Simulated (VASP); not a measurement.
# BaPm (P-6m2) in VASP: single point with PBE

Aim: the single point of BaPm with PBE.

Program: VASP 6.6.1. These are calculated values, not measurements. Logs are shortened: lines on timing, memory, paths and dates and some standing lists are left out, and cuts for length are marked.

## Step 1: The cell of the first run

Symmetry: P-6m2, No. 187, hexagonal system. Conventional cell: a = 4.045 Å, b = 4.045 Å, c = 6.651 Å, α = 90.00°, β = 90.00°, γ = 120.00°. Pm (site symmetry -6m2) has 6 Pm at 4.05 Å and 6 Ba at 4.06 Å within 5.3 Å. Within 5.3 Å of Ba (site symmetry -6m2) lie 6 Ba at 4.05 Å and 6 Pm at 4.06 Å.

## Step 2: Single point, PBE, collinear spin, ferromagnetic start

INCAR reads:

```
ALGO = Normal
EDIFF = 1E-7
ENCUT = 520
GGA = PE
ISIF = 2
ISMEAR = -1
ISPIN = 2
LASPH = T
LCHARG = F
LMAXMIX = 6
LORBIT = 11
LREAL = F
LWAVE = F
MAGMOM = 4 0
NBANDS = 24
NELM = 150
PREC = Accurate
SIGMA = 0.05
```

KPOINTS reads:

```
k-points
0
Gamma
  8 8 4
```

POSCAR reads:

```
BaPm
1.0
    4.0453249782      0.0000000000      0.0000000000
   -2.0226624891      3.5033541976      0.0000000000
    0.0000000000      0.0000000000      6.6505510662
Pm Ba
1 1
Direct
    0.6666666667      0.3333333333      0.0000000000
    0.0000000000      0.0000000000      0.5000000000
```

Potentials or basis: VASP PAW PBE potentials, release 64 (Pm, Ba_sv).

Started as:

```bash
$ cat potpaw_PBE.64/Pm/POTCAR potpaw_PBE.64/Ba_sv/POTCAR > POTCAR
$ mpirun -np 1 vasp_std > vasp.out
```

OUTCAR:

```text
EDIFF = 1E-7
   ENCUT = 520
   GGA = PE
   ISIF = 2
   ISMEAR = -1
   ISPIN = 2
   LASPH = T
   LORBIT = 11
   LREAL = F
   NELM = 150
   PREC = Accurate

 ion  position               nearest neighbor table
   1  0.667  0.333  0.000-   2 4.06   2 4.06   2 4.06   2 4.06   2 4.06   2 4.06
   2  0.000  0.000  0.500-   1 4.06   1 4.06   1 4.06   1 4.06   1 4.06   1 4.06

  LATTYP: Found a hexagonal cell.
 ALAT       =     4.0453249782
 C/A-ratio  =     1.6440090974

  Lattice vectors:

 A1 = (   4.0453249782,   0.0000000000,   0.0000000000)
 A2 = (  -2.0226624891,   3.5033541976,   0.0000000000)
 A3 = (   0.0000000000,   0.0000000000,   6.6505510662)

Analysis of symmetry for initial positions (statically):
=====================================================================
 Subroutine PRICEL returns:
 Original cell was already a primitive cell.

 Routine SETGRP: Setting up the symmetry group for a
 hexagonal supercell.

 Subroutine GETGRP returns: Found 12 space group operations
 (whereof 12 operations were pure point group operations)
 out of a pool of 24 trial point group operations.

The static configuration has the point symmetry D_3h.

Analysis of symmetry for dynamics (positions and initial velocities):
=====================================================================
 Subroutine PRICEL returns:
 Original cell was already a primitive cell.

 Routine SETGRP: Setting up the symmetry group for a
 hexagonal supercell.

 Subroutine GETGRP returns: Found 12 space group operations
 (whereof 12 operations were pure point group operations)
 out of a pool of 24 trial point group operations.

The dynamic configuration has the point symmetry D_3h.

Analysis of structural, dynamic, and magnetic symmetry:
=====================================================================
 Subroutine PRICEL returns:
 Original cell was already a primitive cell.

 Routine SETGRP: Setting up the symmetry group for a
 hexagonal supercell.

 Subroutine GETGRP returns: Found 12 space group operations
 (whereof 12 operations were pure point group operations)
 out of a pool of 24 trial point group operations.

The overall configuration has the point symmetry D_3h.

 Subroutine INISYM returns: Found 12 space group operations
[... 107 lines left out ...]
   PSTRESS=    0.0 pullay stress
   NELECT =      25.0000    total number of electrons
   NUPDOWN=      -1.0000    fix difference up-down
   EMIN   =  10.00;   EMAX   =-10.00  energy-range for DOS
   EFERMI =   0.00;   METHOD = LEGACY
   ISMEAR =    -1;   SIGMA  =   0.05  broadening in eV -4-tet -1-fermi 0-gaus
   EFERMI_NEDOS =   21; number of points for ismear=-14 and -15
   IALGO  =     38    algorithm
   IMIX   =      4    mixing-type and parameters
     AMIX     =   0.40;   BMIX     =  1.00
     AMIX_MAG =   1.60;   BMIX_MAG =  1.00
  volume/ion in A,a.u.               =      47.13       318.03
  Fermi-wavevector in a.u.,A,eV,Ry     =   1.051856  1.987720 15.053513  1.106402
  Thomas-Fermi vector in A             =   2.186916
   LORBIT       =     11    0 simple, 1 ext, 2 COOP (PROOUT), +10 PAW based schemes
   GGA     = PE    functional components
   LHFCALC =     F    Hartree Fock is set to
   AEXX    =    0.0000 exact exchange contribution
   IVDW    =     0    specifies the selected vdW correction
   LEPSILON=     F    determine dielectric tensor
   LRPA    =     F    only Hartree local field effects (RPA)
 spin polarized calculation
  energy-cutoff  :      520.00
  volume of cell :       94.25
 maximum number of plane-waves:      2567
   NGX = 15   NGY = 15   NGZ = 25

 number of electron      25.0000001 magnetization       5.2961226

 Free energy of the ion-electron system (eV)
  ---------------------------------------------------
  ext. energy  EPLUGINS =         0.00000000
  ---------------------------------------------------
  free energy    TOTEN  =        -9.35447869 eV

  energy without entropy =       -9.27217370  energy(sigma->0) =       -9.31332619

 E-fermi :   3.2860     XC(G=0):  -8.4389

 val. band max:        3.2851460051   @ k =   0.3750   0.1250   0.5000
 cond. band min:       3.2923565156   @ k =   0.3750   0.1250   0.2500
 fundamental gap:      0.0072105105
 Fermi energy:         3.2859744438

 spin component 1

 k-point     1 :       0.0000    0.0000    0.0000
  band No.  band energies     occupation
      1     -35.6456      1.00000
      2     -25.0716      1.00000
      3     -16.1400      1.00000
      4     -15.9296      1.00000
      5     -15.9296      1.00000
      6     -10.3256      1.00000
[... 637 lines left out ...]
     23       6.3699      0.00000
     24       7.6517      0.00000

 [... further k-points ...]

 spin component 2

 k-point     1 :       0.0000    0.0000    0.0000
  band No.  band energies     occupation
      1     -33.4500      1.00000
      2     -25.0725      1.00000
      3     -14.5843      1.00000
      4     -14.2740      1.00000
      5     -14.2740      1.00000
      6     -10.2751      1.00000
[... 637 lines left out ...]
     23       7.1793      0.00000
     24       8.2935      0.00000

 [... further k-points ...]
[... 5 lines left out ...]
  --------------------------------------------------------------------------------------
  -------------------------------------------------------------------------------------
  Total        0.3332775      0.3332775      0.5633760      0.0000000     -0.0000000      0.0000000
  in kB        5.6652810      5.6652810      9.5766552      0.0000000     -0.0000000      0.0000000
  external PRESSURE =       6.9690724 kB  Pullay stress =       0.0000000 kB

 VOLUME and BASIS-vectors are now :
 -----------------------------------------------------------------------------
  energy-cutoff  :      520.00
  volume of cell :       94.25
      direct lattice vectors                 reciprocal lattice vectors
     4.045324978  0.000000000  0.000000000     0.247198928  0.142720368  0.000000000
    -2.022662489  3.503354198  0.000000000     0.000000000  0.285440736  0.000000000
     0.000000000  0.000000000  6.650551066     0.000000000  0.000000000  0.150363480

 POSITION                                       TOTAL-FORCE (eV/Angst)
 -----------------------------------------------------------------------------------
      2.02266      1.16778      0.00000        -0.000000      0.000000      0.000000
      0.00000      0.00000      3.32528         0.000000     -0.000000      0.000000
 -----------------------------------------------------------------------------------
    total drift:                               -0.000000      0.000000      0.000000

  FREE ENERGIE OF THE ION-ELECTRON SYSTEM (eV)
  ---------------------------------------------------
  free  energy   TOTEN  =        -9.3544786906 eV

  energy  without entropy=       -9.2721736992  energy(sigma->0) =       -9.31332619

 total charge

# of ion       s       p       d       f       tot
--------------------------------------------------
    1        2.046   5.496   0.340   4.488  12.369
    2        2.077   5.519   0.403   0.000   7.998
--------------------------------------------------
tot          4.122  11.014   0.743   4.488  20.367

 magnetization (x)

# of ion       s       p       d       f       tot
--------------------------------------------------
    1       -0.009   0.021   0.157   4.482   4.652
    2       -0.001   0.004  -0.001   0.000   0.002
--------------------------------------------------
tot         -0.010   0.026   0.156   4.482   4.654
```

OSZICAR:

```text
N       E                     dE             d eps       ncg     rms          rms(c)
DAV:   1     0.247318841266E+03    0.24732E+03   -0.98643E+03  2888   0.119E+03
DAV:   2     0.261709558419E+02   -0.22115E+03   -0.20428E+03  3592   0.250E+02
DAV:   3    -0.474193819013E+01   -0.30913E+02   -0.29729E+02  3872   0.108E+02
[... 18 lines left out ...]
DAV:  22    -0.935447023679E+01   -0.17284E-03   -0.20335E-04  4360   0.132E-01    0.261E-02
DAV:  23    -0.935445645145E+01    0.13785E-04   -0.26315E-05  4400   0.439E-02    0.192E-02
DAV:  24    -0.935447982101E+01   -0.23370E-04   -0.82027E-06  4496   0.309E-02    0.148E-02
DAV:  25    -0.935448113311E+01   -0.13121E-05   -0.38744E-06  3728   0.822E-03    0.201E-02
DAV:  26    -0.935447867863E+01    0.24545E-05   -0.76423E-06  4464   0.137E-02    0.878E-03
DAV:  27    -0.935447869059E+01   -0.11960E-07   -0.54492E-07  3472   0.444E-03
   1 F= -.93544787E+01 E0= -.93133262E+01  d E =-.823050E-01  mag=     5.2959
```

stdout:

```text
POSCAR found type information on POSCAR PmBa
 POSCAR found :  2 types and       2 ions
 scaLAPACK will be used
 LDA part: xc-table for (Slater+PW92), standard interpolation
 POSCAR, INCAR and KPOINTS ok, starting setup
 FFT: planning ... GRIDC
 FFT: planning ... GRID_SOFT
 FFT: planning ... GRID
 WAVECAR not read
 entering main loop
```

It took 5.2 min on 1 thread of Intel Xeon Platinum 8259CL at 2.50GHz (Skylake/Cascade Lake), shared host; peak memory 0.31 GiB.

Results:

```
Free energy                                           : -9.3545 eV
Pressure                                              : 0.7 GPa
Net moment                                            : 5.30 μB per cell
Site moments                                          : Pm +4.65; Ba +0.00 μB
Valence electrons inside the program's atomic spheres : Pm 12.37; Ba 8.00
```

Levels at points of the mesh, in eV from the Fermi level:
Spin up:
```tsv
k point	band 13	band 14	band 15	band 16	band 17	band 18
(0.00, 0.00, 0.00)	-0.48	-0.09	-0.09	0.04	0.23	1.38
(0.50, 0.00, 0.00)	-0.53	-0.50	-0.09	-0.01	0.17	0.35
(0.00, 0.00, 0.50)	-0.48	-0.08	-0.08	0.03	0.13	0.94
(0.50, 0.00, 0.50)	-0.52	-0.19	-0.01	0.02	0.23	0.24
```
Spin down:
| k point | band 6 | band 7 | band 8 | band 9 | band 10 | band 11 | band 12 | band 13 | band 14 | band 15 |
| --- | --- | --- | --- | --- | --- | --- | --- | --- | --- | --- |
| (0.00, 0.00, 0.00) | -13.56 | -13.18 | -13.18 | -3.00 | -0.98 | 1.70 | 2.05 | 2.15 | 2.15 | 2.51 |
| (0.50, 0.00, 0.00) | -14.05 | -13.45 | -13.38 | -0.78 | -0.31 | -0.21 | 1.10 | 1.86 | 2.12 | 2.40 |
| (0.00, 0.00, 0.50) | -13.62 | -13.18 | -13.18 | -1.85 | -1.78 | 1.20 | 1.37 | 2.07 | 2.07 | 2.35 |
| (0.50, 0.00, 0.50) | -14.04 | -13.44 | -13.38 | -0.95 | -0.75 | 0.61 | 0.77 | 2.02 | 2.29 | 2.60 |

Caveat: the magnetic or orbital state may not be the lowest; spin-orbit coupling is left out, which moves the levels of the heavy elements; without U or exact exchange the f levels are misplaced, which can close gaps and shift moments and volumes.
